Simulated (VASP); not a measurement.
# Si4Cl in VASP: further runs, part 2 of 3

VASP 6.6.1. The steps go on from the part before.

### Step 3. Single point, PBE

This run uses another cell than the first one, of 17.83 Å³/atom.

INCAR

```
  PREC = Accurate
  ENCUT = 500
  EDIFF = 1E-6
  ISMEAR = 0
  SIGMA = 0.1
  LREAL = F
  LASPH = T
  NELM = 120
  ALGO = Normal
  ISIF = 2
  LWAVE = F
  LCHARG = F
  GGA = PE
  NBANDS = 20
  GGA_COMPAT = F
```

KPOINTS

```
Automatic mesh
0
Gamma
  6 6 6
```

POSCAR

```
Si4Cl
1.0
   -2.2022769239      2.2022769239      4.5955772880
    2.2022769239     -2.2022769239      4.5955772880
    2.2022769239      2.2022769239     -4.5955772880
Si Cl
4 1
Direct
    0.2500000000      0.7500000000      0.5000000000
    0.7500000000      0.2500000000      0.5000000000
    0.3721624750      0.3721624750      0.0000000000
    0.6278375250      0.6278375250      0.0000000000
    0.0000000000      0.0000000000      0.0000000000
```

Potentials or basis: VASP PAW PBE potentials, release 64 (Si, Cl).

On the command line:

```console
> cat potpaw_PBE.64/Si/POTCAR potpaw_PBE.64/Cl/POTCAR > POTCAR
> mpirun -np 1 vasp_std > vasp.out
```

Run time: 51 s. Hardware: 1 thread of Intel Xeon 8481C, shared host; peak memory 0.24 GiB.

Results (log left out):

| Quantity | Value |
| --- | --- |
| Free energy | -22.9953 eV |
| Pressure | 0.3 GPa |
| Largest force | 0.046 eV/Å |
| Band gap on the k mesh | zero (an odd number of electrons rules out a gap without spin polarisation) |

Forces in eV/Å, atoms in the order of the input:
```
Si   0.000  0.000  0.000
Si   0.000  0.000  0.000
Si   0.000  0.000  0.046
Si   0.000  0.000 -0.046
Cl   0.000  0.000  0.000
```

Levels at points of the mesh, in eV from the Fermi level:
| k point | band 9 | band 10 | band 11 | band 12 | band 13 | band 14 | band 15 | band 16 |
| --- | --- | --- | --- | --- | --- | --- | --- | --- |
| (0.00, 0.00, 0.00) | -3.46 | -3.46 | -0.32 | -0.32 | 0.21 | 2.78 | 3.34 | 4.32 |
| (0.50, 0.00, 0.00) | -2.46 | -1.76 | -1.23 | -0.53 | 1.14 | 2.47 | 2.70 | 4.90 |
| (0.50, 0.50, 0.00) | -2.58 | -1.57 | 0.00 | 2.85 | 3.80 | 4.15 | 4.38 | 4.50 |
| (0.50, 0.50, 0.50) | -1.69 | -1.11 | 0.37 | 0.37 | 0.82 | 1.69 | 2.45 | 4.26 |

Caveat: an odd number of electrons without spin polarisation forces a metal; a magnetic or distorted state may lie lower.

### Step 4. Relaxation of cell and atoms, PBE

This run uses another cell than the first one, of 17.19 Å³/atom.

INCAR

```
PREC     = Accurate       # precision mode
ENCUT    = 500            # plane-wave cutoff, eV
EDIFF    = 1E-7           # SCF threshold, eV
ISMEAR   = 0              # smearing method
SIGMA    = 0.2            # smearing width, eV
LREAL    = False          # projectors in reciprocal space
LASPH    = True           # aspherical terms in the spheres
NELM     = 120            # most SCF steps
ALGO     = Normal         # electronic algorithm
ISIF     = 3              # what is computed and relaxed
LWAVE    = False          # write WAVECAR
LCHARG   = False          # write CHGCAR
GGA      = PE             # functional
IBRION   = 2              # ionic algorithm
NSW      = 36             # ionic steps
EDIFFG   = -0.08          # ionic threshold
GGA_COMPAT= False        
NELMIN   = 4
```

KPOINTS

```
Automatic mesh
0
Gamma
  5 5 5
```

POSCAR

```
Si4Cl
1.0
   -2.2348641600      2.2348641600      4.3028188900
    2.2348641600     -2.2348641600      4.3028188900
    2.2348641600      2.2348641600     -4.3028188900
Si Cl
4 1
Direct
    0.3896296400      0.8896296400      0.5000000000
    0.1103703600      0.6103703600      0.5000000000
    0.6103703600      0.1103703600      0.5000000000
    0.8896296400      0.3896296400      0.5000000000
    0.5000000000      0.5000000000      0.0000000000
```

Potentials or basis: VASP PAW PBE potentials, release 64 (Si, Cl).

On the command line:

```console
> cat potpaw_PBE.64/Si/POTCAR potpaw_PBE.64/Cl/POTCAR > POTCAR
> mpirun -np 1 vasp_std > vasp.out
```

OUTCAR:

```text
PREC = Accurate
   ENCUT = 500
   EDIFF = 1E-7
   ISMEAR = 0
   LREAL = False
   LASPH = True
   NELM = 120
   ISIF = 3
   GGA = PE
   IBRION = 2
   NSW = 36
   EDIFFG = -0.08
   NELMIN = 4

 ion  position               nearest neighbor table
   1  0.390  0.890  0.500-   3 1.90   2 2.40   5 2.43   5 2.43
   2  0.110  0.610  0.500-   4 1.90   1 2.40   5 2.43   5 2.43
   3  0.610  0.110  0.500-   1 1.90   4 2.40   5 2.43   5 2.43
   4  0.890  0.390  0.500-   2 1.90   3 2.40   5 2.43   5 2.43
   5  0.500  0.500  0.000-   2 2.43   3 2.43   1 2.43   4 2.43   2 2.43   3 2.43   1 2.43   4 2.43

  LATTYP: Found a body centered tetragonal cell.
 ALAT       =     4.4697283200
 C/A-ratio  =     1.9253156263

  Lattice vectors:

 A1 = (  -2.2348641600,   2.2348641600,   4.3028188900)
 A2 = (   2.2348641600,  -2.2348641600,   4.3028188900)
 A3 = (   2.2348641600,   2.2348641600,  -4.3028188900)

Analysis of symmetry for initial positions (statically):
=====================================================================
 Subroutine PRICEL returns:
 Original cell was already a primitive cell.

 Routine SETGRP: Setting up the symmetry group for a
 body centered tetragonal supercell.

 Subroutine GETGRP returns: Found 16 space group operations
 (whereof 16 operations were pure point group operations)
 out of a pool of 16 trial point group operations.

The static configuration has the point symmetry D_4h.

[... 151 lines left out ...]

 number of electron      23.0000001 magnetization

 Free energy of the ion-electron system (eV)
  ---------------------------------------------------
  ext. energy  EPLUGINS =         0.00000000
  ---------------------------------------------------
  free energy    TOTEN  =       -13.76309525 eV

  energy without entropy =      -13.67351611  energy(sigma->0) =      -13.71830568

 E-fermi :   7.7574     XC(G=0): -10.1940

 val. band max:        7.7399221858   @ k =  -0.2000  -0.4000   0.2000
 cond. band min:       7.7638851912   @ k =   0.4000   0.0000   0.0000
 fundamental gap:      0.0239630054
 Fermi energy:         7.7574009425
[... 754 lines left out ...]
      2      -6.6824      2.00000
      3      -4.2265      2.00000
      4      -2.2017      2.00000
      5      -1.0578      2.00000
      6      -1.0578      2.00000
      7      -0.4770      2.00000
      8       1.2460      2.00000
      9       1.9939      2.00000
     10       1.9939      2.00000
     11       3.0480      2.00000
     12       4.0399      0.01455
     13       4.7741      0.00000
     14       4.7741      0.00000
     15       5.5024      0.00000

[... ionic steps 4 to 10 ...]

--------------------------------------- Ionic step       11  -------------------------------------------

 number of electron      22.9999999 magnetization

------------------------ aborting loop because EDIFF is reached ----------------------------------------
[... 73 lines left out ...]
--------------------------------------- Ionic step       13  -------------------------------------------

 number of electron      23.0000001 magnetization

 Free energy of the ion-electron system (eV)
  ---------------------------------------------------
  ext. energy  EPLUGINS =         0.00000000
  ---------------------------------------------------
  free energy    TOTEN  =       -18.22394311 eV

  energy without entropy =      -18.15635250  energy(sigma->0) =      -18.19014780

 E-fermi :   5.2147     XC(G=0):  -9.2978

 val. band max:        5.1937950571   @ k =   0.2000   0.0000   0.0000
 cond. band min:       5.2241862024   @ k =   0.4000   0.2000   0.0000
 fundamental gap:      0.0303911452
 Fermi energy:         5.2146546613
[... 354 lines left out ...]
  FREE ENERGIE OF THE ION-ELECTRON SYSTEM (eV)
  ---------------------------------------------------
  free  energy   TOTEN  =       -18.2239431086 eV

  energy  without entropy=      -18.1563524984  energy(sigma->0) =      -18.19014780

 reached required accuracy - stopping structural energy minimisation
```

CONTCAR:

```text
Si4Cl
   1.00000000000000
    -2.3764295691692010    2.3764295691692010    4.8565917655183402
     2.3764295691692010   -2.3764295691692010    4.8565917655183402
     2.3764295691692010    2.3764295691692010   -4.8565917655183402
  Si              Cl
     4     1
Direct
     0.3715650180186494    0.8715650180186493    0.5000000000000000
     0.1284349819813506    0.6284349819813507    0.5000000000000000
     0.6284349819813507    0.1284349819813506    0.5000000000000000
     0.8715650180186493    0.3715650180186494    0.5000000000000000
     0.5000000000000000    0.5000000000000000    0.0000000000000000

  0.00000000E+00  0.00000000E+00  0.00000000E+00
  0.00000000E+00  0.00000000E+00  0.00000000E+00
  0.00000000E+00  0.00000000E+00  0.00000000E+00
  0.00000000E+00  0.00000000E+00  0.00000000E+00
  0.00000000E+00  0.00000000E+00  0.00000000E+00
```

Run time: 5.7 min. Hardware: 1 thread of Intel Xeon (Emerald Rapids), shared host; peak memory 0.24 GiB.

What came out:

```
Free energy                           : -18.2239 eV
Relaxed volume                        : 21.94 Å³/atom
Relaxed cell                          : a = 5.906 Å, b = 5.906 Å, c = 5.906 Å, α = 132.55°, β = 132.55°, γ = 69.37°
Space group after relaxing (to 0.1 Å) : I4/mmm (No. 139)
Energy gained by relaxing             : 892.2 meV/atom
Ionic steps                           : 13
Pressure after relaxing               : 0.1 GPa
Largest force after relaxing          : 0.048 eV/Å
Band gap on the k mesh                : zero (an odd number of electrons rules out a gap without spin polarisation)
```

Forces in eV/Å, atoms in the order of the input:
```
Si   0.000  0.000 -0.048
Si   0.000  0.000  0.048
Si   0.000  0.000  0.048
Si   0.000  0.000 -0.048
Cl   0.000  0.000  0.000
```

Stress tensor (GPa, compression positive):
```
 0.17  0.00  0.00
 0.00  0.17  0.00
 0.00  0.00 -0.07
```

The path:
| step | energy change (eV) | largest force (eV/Å) | pressure (GPa) | volume (Å³) |
| --- | --- | --- | --- | --- |
| 1 | 0.0000 | 10.1800 | 32.46 | 85.96 |
| 2 | -1.7174 | 6.4657 | 5.81 | 134.13 |
| 3 | -2.3155 | 5.1763 | 4.59 | 128.57 |
| 4 | -2.6755 | 4.4202 | 3.90 | 124.57 |
| 5 | -3.8738 | 2.5287 | 4.93 | 104.46 |
| 6 | -4.0336 | 1.1588 | 8.96 | 95.01 |
| 7 | -4.0405 | 2.0199 | 6.72 | 99.25 |
| 8 | -4.0593 | 1.8219 | 7.28 | 98.03 |
| 9 | -4.3408 | 0.1158 | -1.96 | 111.16 |
| 10 | -4.4047 | 0.2218 | 0.28 | 106.36 |
| 11 | -4.4289 | 0.1553 | 0.32 | 106.85 |
| 12 | -4.4562 | 0.0780 | 0.63 | 107.99 |
| 13 | -4.4608 | 0.0476 | 0.09 | 109.71 |

Final structure:
```xyz
5
Lattice="-2.3764 2.3764 4.8566 2.3764 -2.3764 4.8566 2.3764 2.3764 -4.8566" Properties=species:S:1:pos:R:3 pbc="T T T"
Si    2.3764    0.0000    3.6091
Si    2.3764    0.0000    1.2475
Si    0.0000    2.3764    1.2475
Si    0.0000    2.3764    3.6091
Cl    0.0000    0.0000    4.8566
```

Caveat: the volume moved by over 15 % at a fixed basis, so the end points are rough; an odd number of electrons without spin polarisation forces a metal; a magnetic or distorted state may lie lower; the relaxation stopped at a loose force limit of 0.08 eV/Å, so its end isn't a converged minimum.

### Step 5. Single point, PBE

This run uses another cell than the first one, of 16.74 Å³/atom.

INCAR

```
ALGO = Normal ; EDIFF = 1E-6
ENCUT = 500 ; GGA = PE
GGA_COMPAT = F ; ISIF = 2
ISMEAR = 0 ; LASPH = T
LCHARG = F ; LREAL = F
LWAVE = F ; NBANDS = 20
NELM = 120 ; PREC = Accurate
SIGMA = 0.2
```

KPOINTS

```
k-points
0
Gamma
  5 5 5
```

POSCAR

```
Si4Cl
1.0
   -3.2602900771      3.2602900771      1.9681815240
    3.2602900771     -3.2602900771      1.9681815240
    3.2602900771      3.2602900771     -1.9681815240
Si Cl
4 1
Direct
    0.4988618999      0.7961428971      0.2950047970
    0.5011381001      0.2038571029      0.7049952030
    0.7961428971      0.5011381001      0.2972809972
    0.2038571029      0.4988618999      0.7027190028
    0.0000000000      0.0000000000      0.0000000000
```

Potentials or basis: VASP PAW PBE potentials, release 64 (Si, Cl).

On the command line:

```console
> cat potpaw_PBE.64/Si/POTCAR potpaw_PBE.64/Cl/POTCAR > POTCAR
> mpirun -np 1 vasp_std > vasp.out
```

OUTCAR:

```text
EDIFF = 1E-6
   ENCUT = 500
   GGA = PE
   ISIF = 2
   ISMEAR = 0
   LASPH = T
   LREAL = F
   NELM = 120
   PREC = Accurate

 ion  position               nearest neighbor table
   1  0.499  0.796  0.295-   2 2.66   3 2.72   4 2.72   3 2.72   4 2.72   4 2.73   3 2.73   5 2.76
                             5 2.76
   2  0.501  0.204  0.705-   1 2.66   4 2.72   4 2.72   3 2.72   3 2.72   3 2.73   4 2.73   5 2.76
                             5 2.76
   3  0.796  0.501  0.297-   4 2.66   1 2.72   2 2.72   1 2.72   2 2.72   2 2.73   1 2.73   5 2.76
[... 687 lines left out ...]
  -------------------------------------------------------------------------------------
  Total        0.0178170      0.0178170     -0.3970761     -0.0000000      0.0000000     -0.0000000
  in kB        0.3411212      0.3411212     -7.6023301     -0.0000000      0.0000000     -0.0000000
  external PRESSURE =      -2.3066959 kB  Pullay stress =       0.0000000 kB

 VOLUME and BASIS-vectors are now :
 -----------------------------------------------------------------------------
  energy-cutoff  :      500.00
  volume of cell :       83.68
      direct lattice vectors                 reciprocal lattice vectors
    -3.260290077  3.260290077  1.968181524     0.000000000  0.153360587  0.254041608
     3.260290077 -3.260290077  1.968181524     0.153360587  0.000000000  0.254041608
     3.260290077  3.260290077 -1.968181524     0.153360587  0.153360587  0.000000000

 POSITION                                       TOTAL-FORCE (eV/Angst)
 -----------------------------------------------------------------------------------
      1.93102     -0.00742      1.96818         0.035154      0.011182      0.000000
      1.32927      3.26771      0.00000        -0.035154     -0.011182     -0.000000
      0.00742      1.93102      1.96818        -0.011182      0.035154     -0.000000
      3.25287      1.32927      0.00000         0.011182     -0.035154     -0.000000
      0.00000      0.00000      0.00000        -0.000000     -0.000000      0.000000
 -----------------------------------------------------------------------------------
    total drift:                                0.000000     -0.000000      0.000000

  FREE ENERGIE OF THE ION-ELECTRON SYSTEM (eV)
  ---------------------------------------------------
  free  energy   TOTEN  =       -21.0211712441 eV

  energy  without entropy=      -20.9868422228  energy(sigma->0) =      -21.00400673
```

Wall time 28 s (1 thread of Intel Xeon 8481C, shared host); peak memory 0.23 GiB.

What came out:

```
Free energy            : -21.0212 eV
Pressure               : -0.2 GPa
Largest force          : 0.037 eV/Å
Band gap on the k mesh : zero (an odd number of electrons rules out a gap without spin polarisation)
```

Forces on the atoms (eV/Å):
```
Si   0.035  0.011  0.000
Si  -0.035 -0.011  0.000
Si  -0.011  0.035  0.000
Si   0.011 -0.035  0.000
Cl   0.000  0.000  0.000
```

Caveat: the k points lie up to 0.37 Å⁻¹ apart, too coarse for converged energies and pressures of a metal; an odd number of electrons without spin polarisation forces a metal; a magnetic or distorted state may lie lower.

(Part 2 of 3 ends here.)

The gap in the log of VASP goes by the Fermi energy; the results here count the filled bands.